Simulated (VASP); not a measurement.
# Pd (Fm-3m) in VASP: single point with LDA

Aim: the single point of Pd with LDA.

All numbers are computed with VASP 6.6.1; they aren't measurements. Logs are shortened: lines on timing, memory, paths and dates and some standing lists are left out, and cuts for length are marked.

### 1 The cell of the first run

It takes space group Fm-3m (No. 225, cubic). Conventional cell: a = 3.818 Å, b = 3.818 Å, c = 3.818 Å, α = 90.00°, β = 90.00°, γ = 90.00°. Within 3.6 Å of Pd (site symmetry m-3m) lie 12 Pd at 2.70 Å.

### 2 Single point, LDA (13.91 Å³/atom)

INCAR

```
  PREC = Accurate
  ENCUT = 500
  EDIFF = 1E-6
  ISMEAR = 0
  SIGMA = 0.05
  LREAL = F
  LASPH = T
  NELM = 120
  ALGO = Normal
  ISIF = 2
  LWAVE = F
  LCHARG = F
  GGA = CA
  NBANDS = 11
  GGA_COMPAT = F
```

KPOINTS

```
Automatic mesh
0
Gamma
  18 18 18
```

POSCAR

```
Pd
1.0
    0.0000000000      1.9088936201      1.9088936201
    1.9088936201      0.0000000000      1.9088936201
    1.9088936201      1.9088936201      0.0000000000
Pd
1
Direct
    0.0000000000      0.0000000000      0.0000000000
```

Potentials or basis: VASP PAW LDA potentials, release 64 (Pd).

Command:

```bash
> cat potpaw_LDA.64/Pd/POTCAR > POTCAR
> mpirun -np 1 vasp_std > vasp.out
```

OUTCAR:

```text
PREC = Accurate
   ENCUT = 500
   EDIFF = 1E-6
   ISMEAR = 0
   LREAL = F
   LASPH = T
   NELM = 120
   ISIF = 2
   GGA = CA

 ion  position               nearest neighbor table
   1  0.000  0.000  0.000-

  LATTYP: Found a face centered cubic cell.
 ALAT       =     3.8177872402

  Lattice vectors:

 A1 = (   0.0000000000,   1.9088936201,   1.9088936201)
 A2 = (   1.9088936201,   0.0000000000,   1.9088936201)
 A3 = (   1.9088936201,   1.9088936201,   0.0000000000)

Analysis of symmetry for initial positions (statically):
=====================================================================
 Subroutine PRICEL returns:
 Original cell was already a primitive cell.

 Routine SETGRP: Setting up the symmetry group for a
 face centered cubic supercell.

 Subroutine GETGRP returns: Found 48 space group operations
 (whereof 48 operations were pure point group operations)
 out of a pool of 48 trial point group operations.

The static configuration has the point symmetry O_h .

Analysis of symmetry for dynamics (positions and initial velocities):
=====================================================================
 Subroutine PRICEL returns:
 Original cell was already a primitive cell.

 Routine SETGRP: Setting up the symmetry group for a
 face centered cubic supercell.

 Subroutine GETGRP returns: Found 48 space group operations
 (whereof 48 operations were pure point group operations)
 out of a pool of 48 trial point group operations.

The dynamic configuration has the point symmetry O_h .

 Subroutine INISYM returns: Found 48 space group operations
 (whereof 48 operations are pure point group operations),
 and found     1 'primitive' translations

----------------------------------------------------------------------------------------

                                     Primitive cell

  volume of cell :      13.9115

  direct lattice vectors                    reciprocal lattice vectors
     0.000000000  1.908893620  1.908893620    -0.261931830  0.261931830  0.261931830
     1.908893620  0.000000000  1.908893620     0.261931830 -0.261931830  0.261931830
     1.908893620  1.908893620  0.000000000     0.261931830  0.261931830 -0.261931830

  length of vectors
     2.699583247  2.699583247  2.699583247     0.453679238  0.453679238  0.453679238

  position of ions in fractional coordinates (direct lattice)
[... 80 lines left out ...]
   NSW    =      0    number of steps for IOM
   IBRION =     -1    ionic relax: 0-MD 1-quasi-New 2-CG
   NFREE  =      0    steps in history (QN), initial steepest desc. (CG)
   ISIF   =      2    stress and relaxation
   ISYM   =      2    0-nonsym 1-usesym 2-fastsym
   POTIM  = 0.5000    time-step for ionic-motion
   TEBEG  =    0.0;   TEEND  =   0.0 temperature during run
   PSTRESS=    0.0 pullay stress
   NELECT =      10.0000    total number of electrons
   NUPDOWN=      -1.0000    fix difference up-down
   EMIN   =  10.00;   EMAX   =-10.00  energy-range for DOS
   EFERMI =   0.00;   METHOD = LEGACY
   ISMEAR =     0;   SIGMA  =   0.05  broadening in eV -4-tet -1-fermi 0-gaus
   EFERMI_NEDOS =   21; number of points for ismear=-14 and -15
   IALGO  =     38    algorithm
   IMIX   =      4    mixing-type and parameters
     AMIX     =   0.40;   BMIX     =  1.00
     AMIX_MAG =   1.60;   BMIX_MAG =  1.00
  volume/ion in A,a.u.               =      13.91        93.88
  Fermi-wavevector in a.u.,A,eV,Ry     =   1.466504  2.771290 29.261132  2.150633
  Thomas-Fermi vector in A             =   2.582233
   LORBIT       =      0    0 simple, 1 ext, 2 COOP (PROOUT), +10 PAW based schemes
   GGA     = CA    functional components
   LHFCALC =     F    Hartree Fock is set to
   AEXX    =    0.0000 exact exchange contribution
   IVDW    =     0    specifies the selected vdW correction
   LEPSILON=     F    determine dielectric tensor
   LRPA    =     F    only Hartree local field effects (RPA)
 non-spin polarized calculation
 Gauss-broadening in eV      SIGMA  =   0.05
  energy-cutoff  :      500.00
  volume of cell :       13.91
 maximum number of plane-waves:       366
   NGX =  9   NGY =  9   NGZ =  9

 number of electron      10.0000004 magnetization

 Free energy of the ion-electron system (eV)
  ---------------------------------------------------
  ext. energy  EPLUGINS =         0.00000000
  ---------------------------------------------------
  free energy    TOTEN  =        -6.49590986 eV

  energy without entropy =       -6.49286199  energy(sigma->0) =       -6.49438592

 E-fermi :  10.6316     XC(G=0): -13.8777

 val. band max:       10.6279982145   @ k =   0.5000   0.4444   0.0000
 cond. band min:      10.6350633730   @ k =  -0.4444   0.3889   0.1111
 fundamental gap:      0.0070651585
 Fermi energy:        10.6316182522

 k-point     1 :       0.0000    0.0000    0.0000
  band No.  band energies     occupation
      1       2.9275      2.00000
      2       7.4777      2.00000
      3       7.4777      2.00000
      4       7.4777      2.00000
      5       9.2890      2.00000
      6       9.2890      2.00000
      7      27.7633      0.00000
      8      32.8239      0.00000
      9      32.8239      0.00000
     10      32.8239      0.00000
     11      36.1826      0.00000
[... 309 lines left out ...]
 k-point    24 :      -0.2222    0.0556    0.0000
  band No.  band energies     occupation
      1       4.7079      2.00000
      2       7.2259      2.00000
      3       7.8381      2.00000
      4       7.8763      2.00000
      5       9.1419      2.00000
      6       9.7272      2.00000
      7      25.9847      0.00000
      8      29.0263      0.00000
      9      33.4249      0.00000
     10      35.6323      0.00000
     11      36.1736      0.00000

 [... further k-points ...]

------------------------ aborting loop because EDIFF is reached ----------------------------------------

  FORCE on cell =-STRESS in cart. coord.  units (eV):
  Direction    XX          YY          ZZ          XY          YZ          ZX
  --------------------------------------------------------------------------------------
  -------------------------------------------------------------------------------------
  Total        0.3660676      0.3660676      0.3660676      0.0000000      0.0000000     -0.0000000
  in kB       42.1596198     42.1596198     42.1596198      0.0000000      0.0000000     -0.0000000
  external PRESSURE =      42.1596198 kB  Pullay stress =       0.0000000 kB

 VOLUME and BASIS-vectors are now :
 -----------------------------------------------------------------------------
  energy-cutoff  :      500.00
  volume of cell :       13.91
      direct lattice vectors                 reciprocal lattice vectors
     0.000000000  1.908893620  1.908893620    -0.261931830  0.261931830  0.261931830
     1.908893620  0.000000000  1.908893620     0.261931830 -0.261931830  0.261931830
     1.908893620  1.908893620  0.000000000     0.261931830  0.261931830 -0.261931830

 POSITION                                       TOTAL-FORCE (eV/Angst)
 -----------------------------------------------------------------------------------
      0.00000      0.00000      0.00000        -0.000000     -0.000000     -0.000000
 -----------------------------------------------------------------------------------
    total drift:                                0.000000     -0.000000     -0.000000

  FREE ENERGIE OF THE ION-ELECTRON SYSTEM (eV)
  ---------------------------------------------------
  free  energy   TOTEN  =        -6.4959098631 eV

  energy  without entropy=       -6.4928619855  energy(sigma->0) =       -6.49438592
```

OSZICAR:

```text
N       E                     dE             d eps       ncg     rms          rms(c)
DAV:   1     0.408323425723E+02    0.40832E+02   -0.50989E+03  4338   0.837E+02
DAV:   2    -0.631577798810E+01   -0.47148E+02   -0.45621E+02  4815   0.183E+02
DAV:   3    -0.684582294497E+01   -0.53004E+00   -0.52841E+00  5162   0.208E+01
DAV:   4    -0.684775229643E+01   -0.19294E-02   -0.19290E-02  5262   0.131E+00
DAV:   5    -0.684776977142E+01   -0.17475E-04   -0.17475E-04  5685   0.115E-01    0.960E+00
DAV:   6    -0.651875310907E+01    0.32902E+00   -0.12678E+00  5358   0.920E+00    0.456E+00
DAV:   7    -0.650175401775E+01    0.16999E-01   -0.35363E-02  5747   0.123E+00    0.225E+00
DAV:   8    -0.649593395345E+01    0.58201E-02   -0.23090E-03  5355   0.493E-01    0.106E-01
DAV:   9    -0.649590510982E+01    0.28844E-04   -0.15766E-04  5586   0.108E-01    0.133E-02
DAV:  10    -0.649590999043E+01   -0.48806E-05   -0.27214E-06  5403   0.130E-02    0.968E-03
DAV:  11    -0.649590986308E+01    0.12735E-06   -0.43365E-08  3639   0.208E-03
   1 F= -.64959099E+01 E0= -.64943859E+01  d E =-.304788E-02
```

Run time: 36 s. Hardware: 1 thread of Intel Xeon 8481C, shared host; peak memory 0.14 GiB.

Results:

```yaml
Free_energy: -6.4959 eV
Pressure: 4.2 GPa
Band_gap_on_the_k_mesh: zero (bands 5 and 6 overlap by 1.76 eV)
```

Levels at points of the mesh, in eV from the Fermi level:
| k point | band 1 | band 2 | band 3 | band 4 | band 5 | band 6 | band 7 | band 8 | band 9 | band 10 |
| --- | --- | --- | --- | --- | --- | --- | --- | --- | --- | --- |
| (0.00, 0.00, 0.00) | -7.70 | -3.15 | -3.15 | -3.15 | -1.34 | -1.34 | 17.13 | 22.19 | 22.19 | 22.19 |
| (0.50, 0.00, 0.00) | -5.84 | -3.20 | -3.20 | -0.01 | -0.01 | 0.81 | 7.74 | 16.52 | 21.48 | 21.48 |
| (0.50, 0.50, 0.00) | -5.95 | -5.65 | -0.03 | 0.33 | 0.33 | 3.25 | 11.35 | 13.38 | 13.38 | 22.38 |

Caveat: the cell stands under pressure.
